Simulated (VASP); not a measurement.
# PmS (P-6m2) in VASP: notebook

The runs below take PmS through single point, with LDA+U.

All numbers are computed with VASP 6.6.1; they aren't measurements. Logs are shortened: lines on timing, memory, paths and dates and some standing lists are left out, and cuts for length are marked.

## Step 1: The cell of the first run

The structure is hexagonal, space group P-6m2 (No. 187). Conventional cell: a = 3.755 Å, b = 3.755 Å, c = 3.665 Å, α = 90.00°, β = 90.00°, γ = 120.00°. Within 3.8 Å of Pm (site symmetry -6m2) lie 6 S at 2.84 Å and 8 Pm at 3.66 to 3.76 Å. S (site symmetry -6m2) has 6 Pm at 2.84 Å and 8 S at 3.66 to 3.76 Å within 3.8 Å.

## Step 2: Single point, LDA+U, collinear spin

INCAR reads:

```
PREC = Accurate
ENCUT = 600
EDIFF = 1E-6
ISMEAR = 0
SIGMA = 0.05
LREAL = F
LASPH = T
NELM = 200
ALGO = Normal
ISIF = 2
LWAVE = F
LCHARG = F
ISPIN = 2
MAGMOM = 3.99 -0.1
LORBIT = 11
NUPDOWN = 3.0
LMAXMIX = 6
LDAU = T
LDAUTYPE = 2
LDAUL = 3 -1
LDAUU = 8 0
LDAUJ = 0 0
LDAUPRINT = 1
GGA = CA
NBANDS = 22
GGA_COMPAT = F
```

KPOINTS reads:

```
regular mesh
0
Gamma
  6 6 5
```

POSCAR reads:

```
PmS
1.0
    3.7551346500      0.0000000000      0.0000000000
   -1.8775673200      3.2520420000      0.0000000000
    0.0000000000      0.0000000000      3.6648253700
Pm S
1 1
Direct
    0.0000000000      0.0000000000      0.0000000000
    0.6666666667      0.3333333333      0.5000000000
```

Potentials or basis: VASP PAW PBE potentials, release 64 (Pm, S).

Started as:

```bash
> cat potpaw_PBE.64/Pm/POTCAR potpaw_PBE.64/S/POTCAR > POTCAR
> mpirun -np 1 vasp_std > vasp.out
```

OUTCAR:

```text
PREC = Accurate
   ENCUT = 600
   EDIFF = 1E-6
   ISMEAR = 0
   LREAL = F
   LASPH = T
   NELM = 200
   ISIF = 2
   ISPIN = 2
   LORBIT = 11
   NUPDOWN = 3.0
   GGA = CA

 ion  position               nearest neighbor table
   1  0.000  0.000  0.000-   2 2.84   2 2.84   2 2.84   2 2.84   2 2.84   2 2.84
   2  0.667  0.333  0.500-   1 2.84   1 2.84   1 2.84   1 2.84   1 2.84   1 2.84

  LATTYP: Found a hexagonal cell.
 ALAT       =     3.7551346500
 C/A-ratio  =     0.9759504549

  Lattice vectors:

 A1 = (   3.7551346500,   0.0000000000,   0.0000000000)
 A2 = (  -1.8775673200,   3.2520420000,   0.0000000000)
 A3 = (   0.0000000000,   0.0000000000,   3.6648253700)

Analysis of symmetry for initial positions (statically):
=====================================================================
 Subroutine PRICEL returns:
 Original cell was already a primitive cell.

 Routine SETGRP: Setting up the symmetry group for a
 hexagonal supercell.

 Subroutine GETGRP returns: Found 12 space group operations
 (whereof 12 operations were pure point group operations)
 out of a pool of 24 trial point group operations.

The static configuration has the point symmetry D_3h.

Analysis of symmetry for dynamics (positions and initial velocities):
=====================================================================
 Subroutine PRICEL returns:
 Original cell was already a primitive cell.

 Routine SETGRP: Setting up the symmetry group for a
 hexagonal supercell.

 Subroutine GETGRP returns: Found 12 space group operations
 (whereof 12 operations were pure point group operations)
 out of a pool of 24 trial point group operations.

The dynamic configuration has the point symmetry D_3h.

Analysis of structural, dynamic, and magnetic symmetry:
=====================================================================
[... 184 lines left out ...]
  o =  0.0108  v =  0.0000  0.0000  0.0000  0.0000  0.0000  0.0000  0.0000 -1.0000 -0.0000  0.0000  0.0000  0.0000 -0.0000 -0.0000      0.0000  0.0000  0.0000  0.0000  0.0000  0.0000  0.0000  0.0000  0.0000  0.0000  0.0000  0.0000  0.0000  0.0000
  o =  0.9832  v =  0.0000  0.0000 -0.0000 -1.0000  0.0000  0.0000  0.0000  0.0000  0.0000  0.0000  0.0000  0.0000  0.0000  0.0000      0.0000  0.0000  0.0000  0.0000  0.0000  0.0000  0.0000  0.0000  0.0000  0.0000  0.0000  0.0000  0.0000  0.0000
  o =  0.9837  v =  0.0000 -0.0000  0.0000  0.0000 -0.0000 -0.0000 -1.0000  0.0000  0.0000  0.0000  0.0000  0.0000  0.0000  0.0000      0.0000  0.0000  0.0000  0.0000  0.0000  0.0000  0.0000  0.0000  0.0000  0.0000  0.0000  0.0000  0.0000  0.0000
  o =  0.9846  v =  0.0000  0.0000  0.8040 -0.0000 -0.5946 -0.0000  0.0000  0.0000  0.0000  0.0000  0.0000  0.0000  0.0000  0.0000      0.0000  0.0000  0.0000  0.0000  0.0000  0.0000  0.0000  0.0000  0.0000  0.0000  0.0000  0.0000  0.0000  0.0000
  o =  0.9846  v =  0.0000 -0.0000 -0.5946  0.0000 -0.8040  0.0000 -0.0000  0.0000  0.0000  0.0000  0.0000  0.0000  0.0000  0.0000      0.0000  0.0000  0.0000  0.0000  0.0000  0.0000  0.0000  0.0000  0.0000  0.0000  0.0000  0.0000  0.0000  0.0000

 number of electron      20.9999998 magnetization       2.9999892

 Free energy of the ion-electron system (eV)
  ---------------------------------------------------
  ext. energy  EPLUGINS =         0.00000000
  ---------------------------------------------------
  free energy    TOTEN  =       -13.93698553 eV

  energy without entropy =      -13.93660725  energy(sigma->0) =      -13.93679639

 E-fermi :   8.5371     XC(G=0): -10.9325

 val. band max:        8.4276907387   @ k =   0.3333   0.3333   0.4000
 cond. band min:       6.3802026763   @ k =   0.0000   0.0000   0.0000
 fundamental gap:     -2.0474880624
 Fermi energy:         5.6627855583

 spin component 1

 k-point     1 :       0.0000    0.0000    0.0000
  band No.  band energies     occupation
      1     -32.2057      1.00000
      2     -12.4044      1.00000
      3     -12.4044      1.00000
      4     -11.8933      1.00000
      5      -6.2575      1.00000
      6       0.0622      1.00000
[... 514 lines left out ...]
     21      13.5159      0.00000
     22      15.6403      0.00000
 Fermi energy:         8.5371020885

 spin component 2

 k-point     1 :       0.0000    0.0000    0.0000
  band No.  band energies     occupation
      1     -30.7325      1.00000
      2     -11.5140      1.00000
      3     -11.5140      1.00000
      4     -10.6601      1.00000
      5      -6.3512      1.00000
      6       4.3157      1.00000
[... 514 lines left out ...]
     21      14.0927      0.00000
     22      15.6239      0.00000

------------------------ aborting loop because EDIFF is reached ----------------------------------------

  FORCE on cell =-STRESS in cart. coord.  units (eV):
  Direction    XX          YY          ZZ          XY          YZ          ZX
  --------------------------------------------------------------------------------------
  -------------------------------------------------------------------------------------
  Total        0.5950844      0.5950844      0.4540513      0.0000000      0.0000000      0.0000000
  in kB       21.3036586     21.3036586     16.2547598      0.0000000      0.0000000      0.0000000
  external PRESSURE =      19.6206924 kB  Pullay stress =       0.0000000 kB

 VOLUME and BASIS-vectors are now :
 -----------------------------------------------------------------------------
  energy-cutoff  :      600.00
  volume of cell :       44.75
      direct lattice vectors                 reciprocal lattice vectors
     3.755134650  0.000000000  0.000000000     0.266302035  0.153749551  0.000000000
    -1.877567320  3.252042000  0.000000000     0.000000000  0.307499104  0.000000000
     0.000000000  0.000000000  3.664825370     0.000000000  0.000000000  0.272864297

 POSITION                                       TOTAL-FORCE (eV/Angst)
 -----------------------------------------------------------------------------------
      0.00000      0.00000      0.00000         0.000000      0.000000      0.000000
      1.87757      1.08401      1.83241        -0.000000      0.000000      0.000000
 -----------------------------------------------------------------------------------
    total drift:                               -0.000000      0.000000      0.000000

  FREE ENERGIE OF THE ION-ELECTRON SYSTEM (eV)
  ---------------------------------------------------
  free  energy   TOTEN  =       -13.9369855348 eV

  energy  without entropy=      -13.9366072511  energy(sigma->0) =      -13.93679639

 total charge

# of ion       s       p       d       f       tot
--------------------------------------------------
    1        1.995   5.580   0.690   3.993  12.258
    2        1.310   2.428   0.000   0.000   3.738
--------------------------------------------------
tot          3.305   8.008   0.690   3.993  15.996

 magnetization (x)

# of ion       s       p       d       f       tot
--------------------------------------------------
    1       -0.018  -0.016  -0.281   3.916   3.601
    2       -0.003  -0.031   0.000   0.000  -0.034
--------------------------------------------------
tot         -0.022  -0.048  -0.281   3.916   3.566
```

OSZICAR:

```text
N       E                     dE             d eps       ncg     rms          rms(c)
DAV:   1     0.181588826463E+03    0.18159E+03   -0.94506E+03  1970   0.155E+03
DAV:   2     0.176350800545E+02   -0.16395E+03   -0.14441E+03  2112   0.263E+02
DAV:   3    -0.627555715586E+01   -0.23911E+02   -0.22880E+02  2422   0.104E+02
DAV:   4    -0.771004054617E+01   -0.14345E+01   -0.14242E+01  2852   0.250E+01
[... 12 lines left out ...]
DAV:  17    -0.139369883285E+02   -0.54965E-03   -0.14021E-03  3062   0.262E-01    0.670E-02
DAV:  18    -0.139369804366E+02    0.78919E-05   -0.92349E-05  2890   0.944E-02    0.305E-02
DAV:  19    -0.139369864811E+02   -0.60445E-05   -0.49810E-06  2992   0.189E-02    0.310E-02
DAV:  20    -0.139369847060E+02    0.17751E-05   -0.35463E-05  2422   0.806E-02    0.683E-03
DAV:  21    -0.139369855348E+02   -0.82881E-06   -0.25386E-06  2604   0.105E-02
   1 F= -.13936986E+02 E0= -.13936796E+02  d E =-.378284E-03  mag=     3.0000
```

stdout:

```text
POSCAR found type information on POSCAR PmS
 POSCAR found :  2 types and       2 ions
 scaLAPACK will be used
 -----------------------------------------------------------------------------
|                                                                             |
|                                                                             |
|     You enforced a specific xc type in the INCAR file but a different       |
|     I HOPE YOU KNOW WHAT YOU ARE DOING!                                     |
|                                                                             |
 -----------------------------------------------------------------------------

 LDA part: xc-table for (Slater(with rela. corr.)+CA(PZ))
 , standard interpolation
 POSCAR, INCAR and KPOINTS ok, starting setup
 FFT: planning ... GRIDC
 FFT: planning ... GRID_SOFT
 FFT: planning ... GRID
 WAVECAR not read
 entering main loop
```

It took 1.8 min on 1 thread of Intel Xeon (Emerald Rapids), shared host; peak memory 0.19 GiB.

What came out:

| Item | Value |
| --- | --- |
| Free energy | -13.9370 eV |
| Pressure | 2.0 GPa |
| Net moment | 3.00 μB per cell |
| Site moments | Pm +3.60; S -0.03 μB |
| Valence electrons inside the program's atomic spheres | Pm 12.26; S 3.74 |

Eigenvalues of the final occupation matrices:
| site | spin | trace | eigenvalues |
| --- | --- | --- | --- |
| site 1 f | 1 | 3.96 | 0.00 0.01 0.01 0.98 0.98 0.98 0.98 |
| site 1 f | 2 | 0.04 | 0.00 0.00 0.00 0.00 0.01 0.01 0.01 |

Caveat: the magnetic or orbital state may not be the lowest; the PAW data sets were made with another functional, which shifts forces and pressure a little; spin-orbit coupling is left out, which moves the levels of the heavy elements; the total moment is fixed, so each spin has its own Fermi level and the state may be an excited one.

## Step 3: Single point, LDA+U, collinear spin

INCAR reads:

```
SYSTEM = PmS
  PREC = Accurate
  ENCUT = 600
  EDIFF = 1E-6
  ISMEAR = 0
  SIGMA = 0.05
  LREAL = .FALSE.
  LASPH = .TRUE.
  NELM = 200
  ALGO = Normal
  ISIF = 2
  LWAVE = .FALSE.
  LCHARG = .FALSE.
  ISPIN = 2
  MAGMOM = 4.21 -0.07
  LORBIT = 11
  NUPDOWN = 3.6
  LMAXMIX = 6
  LDAU = .TRUE.
  LDAUTYPE = 2
  LDAUL = 3 -1
  LDAUU = 8 0
  LDAUJ = 0 0
  LDAUPRINT = 1
  GGA = CA
  NBANDS = 22
  GGA_COMPAT = .FALSE.
```

KPOINTS reads:

```
regular mesh
0
G
  6 6 5
  0 0 0
```

POSCAR is that of step 2.

Potentials or basis: VASP PAW PBE potentials, release 64 (Pm, S).

Started as:

```bash
> cat potpaw_PBE.64/Pm/POTCAR potpaw_PBE.64/S/POTCAR > POTCAR
> mpirun -np 1 vasp_std > vasp.out
```

Wall time 2.1 min (1 thread of Intel Xeon 8481C, shared host); peak memory 0.19 GiB.

The run converged. Its results:

- Free energy: -14.8980 eV
- Pressure: -0.1 GPa
- Net moment: 3.60 μB per cell
- Site moments: Pm +3.82; S -0.04 μB
- Valence electrons inside the program's atomic spheres: Pm 12.27; S 3.73

Stress tensor (GPa, compression positive):
```
 0.35  0.00  0.00
 0.00  0.35  0.00
 0.00  0.00 -1.00
```

Eigenvalues of the final occupation matrices:
```
    site  spin  trace                         eigenvalues
site 1 f     1   3.96  0.00 0.01 0.01 0.98 0.98 0.99 0.99
site 1 f     2   0.03  0.00 0.00 0.00 0.01 0.01 0.01 0.01
```

Caveat: the magnetic or orbital state may not be the lowest; the PAW data sets were made with another functional, which shifts forces and pressure a little; spin-orbit coupling is left out, which moves the levels of the heavy elements; the total moment is fixed, so each spin has its own Fermi level and the state may be an excited one.
